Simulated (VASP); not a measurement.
# B (P6/mmm) in VASP: further runs, part 2 of 3

VASP 6.6.1. The steps go on from the part before.

### Step 3. Single point, PBEsol (volume scaled by 0.92)

INCAR reads:

```
ALGO     = Normal         # electronic algorithm
EDIFF    = 1E-7           # SCF threshold, eV
ENCUT    = 520            # plane-wave cutoff, eV
GGA      = PS             # functional
ISIF     = 2              # what is computed and relaxed
ISMEAR   = -1             # smearing method
LASPH    = T              # aspherical terms in the spheres
LCHARG   = F              # write CHGCAR
LREAL    = F              # projectors in reciprocal space
LWAVE    = F              # write WAVECAR
NBANDS   = 12             # bands
NELM     = 80             # most SCF steps
PREC     = Accurate       # precision mode
SIGMA    = 0.1            # smearing width, eV
```

KPOINTS reads:

```
k-points
0
Gamma
  14 14 13
```

POSCAR reads:

```
B
1.0
    2.7741029533      0.0000000000      0.0000000000
   -1.3870514767      2.4024436303      0.0000000000
    0.0000000000      0.0000000000      2.7292010531
B
3
Direct
    0.0000000000      0.0000000000      0.0000000000
    0.3333333333      0.6666666667      0.5000000000
    0.6666666667      0.3333333333      0.5000000000
```

Potentials or basis: VASP PAW PBE potentials, release 64 (B).

The run is started by

```bash
$ cat potpaw_PBE.64/B/POTCAR > POTCAR
$ mpirun -np 1 vasp_std > vasp.out
```

OUTCAR:

```text
EDIFF = 1E-7
   ENCUT = 520
   GGA = PS
   ISIF = 2
   ISMEAR = -1
   LASPH = T
   LREAL = F
   NELM = 80
   PREC = Accurate

 ion  position               nearest neighbor table
   1  0.000  0.000  0.000-   2 2.10   3 2.10   2 2.10   3 2.10   3 2.10   3 2.10   2 2.10   2 2.10
                             3 2.10   3 2.10   2 2.10   2 2.10
   2  0.333  0.667  0.500-   3 1.60   3 1.60   3 1.60   1 2.10   1 2.10   1 2.10   1 2.10   1 2.10
                             1 2.10
   3  0.667  0.333  0.500-   2 1.60   2 1.60   2 1.60   1 2.10   1 2.10   1 2.10   1 2.10   1 2.10
                             1 2.10

  LATTYP: Found a hexagonal cell.
 ALAT       =     2.7741029533
 C/A-ratio  =     0.9838139027

  Lattice vectors:

 A1 = (   2.7741029533,   0.0000000000,   0.0000000000)
 A2 = (  -1.3870514767,   2.4024436303,   0.0000000000)
 A3 = (   0.0000000000,   0.0000000000,   2.7292010531)

Analysis of symmetry for initial positions (statically):
=====================================================================
 Subroutine PRICEL returns:
 Original cell was already a primitive cell.

 Routine SETGRP: Setting up the symmetry group for a
 hexagonal supercell.

 Subroutine GETGRP returns: Found 24 space group operations
 (whereof 24 operations were pure point group operations)
 out of a pool of 24 trial point group operations.

The static configuration has the point symmetry D_6h.

Analysis of symmetry for dynamics (positions and initial velocities):
=====================================================================
 Subroutine PRICEL returns:
 Original cell was already a primitive cell.

 Routine SETGRP: Setting up the symmetry group for a
 hexagonal supercell.

 Subroutine GETGRP returns: Found 24 space group operations
 (whereof 24 operations were pure point group operations)
 out of a pool of 24 trial point group operations.

The dynamic configuration has the point symmetry D_6h.

 Subroutine INISYM returns: Found 24 space group operations
 (whereof 24 operations are pure point group operations),
 and found     1 'primitive' translations

[... 121 lines left out ...]
   GGA     = PS    functional components
   LHFCALC =     F    Hartree Fock is set to
   AEXX    =    0.0000 exact exchange contribution
   IVDW    =     0    specifies the selected vdW correction
   LEPSILON=     F    determine dielectric tensor
   LRPA    =     F    only Hartree local field effects (RPA)
 non-spin polarized calculation
  energy-cutoff  :      520.00
  volume of cell :       18.19
 maximum number of plane-waves:       508
 NGX is ok and might be reduce to    24
   NGX = 11   NGY = 11   NGZ = 11

 number of electron       9.0000000 magnetization

 Free energy of the ion-electron system (eV)
  ---------------------------------------------------
  ext. energy  EPLUGINS =         0.00000000
  ---------------------------------------------------
  free energy    TOTEN  =       -18.06474145 eV

  energy without entropy =      -18.05128500  energy(sigma->0) =      -18.05801322

 E-fermi :   9.2148     XC(G=0): -12.7821

 val. band max:        9.2068960501   @ k =   0.3571   0.2857   0.1538
 cond. band min:       9.2393174639   @ k =   0.3571   0.2857   0.1538
 fundamental gap:      0.0324214138
 Fermi energy:         9.2148221935

 k-point     1 :       0.0000    0.0000    0.0000
  band No.  band energies     occupation
      1      -8.7612      2.00000
      2       4.5709      2.00000
      3       8.0256      1.99999
      4       8.0256      1.99999
      5      10.0122      0.00069
      6      10.0122      0.00069
      7      12.1408      0.00000
      8      19.2698      0.00000
      9      19.7447      0.00000
     10      21.1087      0.00000
     11      22.4907      0.00000
     12      24.1167      0.00000
[... 331 lines left out ...]
 k-point    24 :       0.3571    0.2857    0.0000
  band No.  band energies     occupation
      1      -2.7776      2.00000
      2      -2.3954      2.00000
      3      -1.1969      2.00000
      4      11.6525      0.00000
      5      12.2116      0.00000
      6      13.6268      0.00000
      7      14.0731      0.00000
      8      15.3356      0.00000
      9      15.7684      0.00000
     10      19.6440      0.00000
     11      21.6396      0.00000
     12      24.7666      0.00000

 [... further k-points ...]
[... 5 lines left out ...]
  --------------------------------------------------------------------------------------
  -------------------------------------------------------------------------------------
  Total        3.1393151      3.1393151      1.6886261     -0.0000000     -0.0000000      0.0000000
  in kB      276.5248570    276.5248570    148.7417112     -0.0000000     -0.0000000      0.0000000
  external PRESSURE =     233.9304751 kB  Pullay stress =       0.0000000 kB

 VOLUME and BASIS-vectors are now :
 -----------------------------------------------------------------------------
  energy-cutoff  :      520.00
  volume of cell :       18.19
      direct lattice vectors                 reciprocal lattice vectors
     2.774102953  0.000000000  0.000000000     0.360476888  0.208121428  0.000000000
    -1.387051477  2.402443630  0.000000000     0.000000000  0.416242857  0.000000000
     0.000000000  0.000000000  2.729201053     0.000000000  0.000000000  0.366407597

 POSITION                                       TOTAL-FORCE (eV/Angst)
 -----------------------------------------------------------------------------------
      0.00000      0.00000      0.00000         0.000000      0.000000      0.000000
     -0.00000      1.60163      1.36460        -0.000000      0.000000     -0.000000
      1.38705      0.80081      1.36460         0.000000     -0.000000      0.000000
 -----------------------------------------------------------------------------------
    total drift:                                0.000000     -0.000000      0.000000

  FREE ENERGIE OF THE ION-ELECTRON SYSTEM (eV)
  ---------------------------------------------------
  free  energy   TOTEN  =       -18.0647414483 eV

  energy  without entropy=      -18.0512849970  energy(sigma->0) =      -18.05801322
```

OSZICAR:

```text
N       E                     dE             d eps       ncg     rms          rms(c)
DAV:   1     0.741676973283E+01    0.74168E+01   -0.45023E+03  4040   0.672E+02
DAV:   2    -0.185678933994E+02   -0.25985E+02   -0.24752E+02  5128   0.137E+02
DAV:   3    -0.191772530099E+02   -0.60936E+00   -0.60220E+00  5036   0.159E+01
DAV:   4    -0.191778620974E+02   -0.60909E-03   -0.60903E-03  4540   0.537E-01
DAV:   5    -0.191778624880E+02   -0.39066E-06   -0.39125E-06  4884   0.122E-02    0.588E+00
DAV:   6    -0.181497535941E+02    0.10281E+01   -0.23470E+00  4648   0.703E+00    0.266E+00
DAV:   7    -0.180726110942E+02    0.77142E-01   -0.30354E-01  4828   0.287E+00    0.120E+00
DAV:   8    -0.180652721299E+02    0.73390E-02   -0.20469E-02  4304   0.869E-01    0.159E-01
DAV:   9    -0.180648351978E+02    0.43693E-03   -0.45056E-03  4532   0.305E-01    0.497E-02
DAV:  10    -0.180647417329E+02    0.93465E-04   -0.50946E-04  4444   0.119E-01    0.586E-03
DAV:  11    -0.180647414633E+02    0.26957E-06   -0.60716E-06  4908   0.175E-02    0.337E-03
DAV:  12    -0.180647414483E+02    0.14973E-07   -0.12429E-07  3488   0.270E-03
   1 F= -.18064741E+02 E0= -.18058013E+02  d E =-.134565E-01
```

It took 14 s on 1 thread of AMD EPYC 9R45 (Zen 5), shared host; peak memory 0.11 GiB.

Results:

- Free energy: -18.0647 eV
- Pressure: 23.4 GPa

Stress tensor (GPa, compression positive):
```
27.65  0.00  0.00
 0.00 27.65  0.00
 0.00  0.00 14.87
```

Caveat: the PAW data sets were made with another functional, which shifts forces and pressure a little.

### Step 4. Single point, PBEsol

INCAR reads:

```
SYSTEM = B
PREC = Accurate
ENCUT = 520
EDIFF = 1E-7
ISMEAR = -1
SIGMA = 0.1
LREAL = .FALSE.
LASPH = .TRUE.
NELM = 100
ALGO = Normal
ISIF = 2
LWAVE = .FALSE.
LCHARG = .FALSE.
GGA = PS
NBANDS = 12
```

KPOINTS reads:

```
regular mesh
0
G
  14 14 13
  0 0 0
```

POSCAR reads:

```
B
1.0
    2.8522875017      0.0000000000      0.0000000000
   -1.4261437509      2.4701534354      0.0000000000
    0.0000000000      0.0000000000      2.8061200988
B
3
Direct
    0.0000000000      0.0000000000      0.0000000000
    0.3333333333      0.6666666667      0.5000000000
    0.6666666667      0.3333333333      0.5000000000
```

The run is started by

```bash
$ cat potpaw_PBE.64/B/POTCAR > POTCAR
$ mpirun -np 1 vasp_std > vasp.out
```

Wall time 16 s (1 thread of AMD EPYC 9R45 (Zen 5), shared host); peak memory 0.12 GiB.

Results (log left out):

* Free energy: -18.1766 eV
* Pressure: 0.3 GPa

Stress tensor (GPa, compression positive):
```
 0.54  0.00  0.00
 0.00  0.54  0.00
 0.00  0.00 -0.14
```

Levels at points of the mesh, in eV from the Fermi level:
| k point | band 1 | band 2 | band 3 | band 4 | band 5 | band 6 | band 7 | band 8 | band 9 |
| --- | --- | --- | --- | --- | --- | --- | --- | --- | --- |
| (0.00, 0.00, 0.00) | -17.09 | -4.28 | -1.09 | -1.09 | 0.84 | 0.84 | 2.39 | 9.50 | 9.63 |
| (0.50, 0.00, 0.00) | -12.46 | -12.12 | -5.56 | 1.12 | 1.56 | 1.57 | 5.09 | 6.08 | 7.23 |

Caveat: the PAW data sets were made with another functional, which shifts forces and pressure a little.

[end of part 2 of 3]
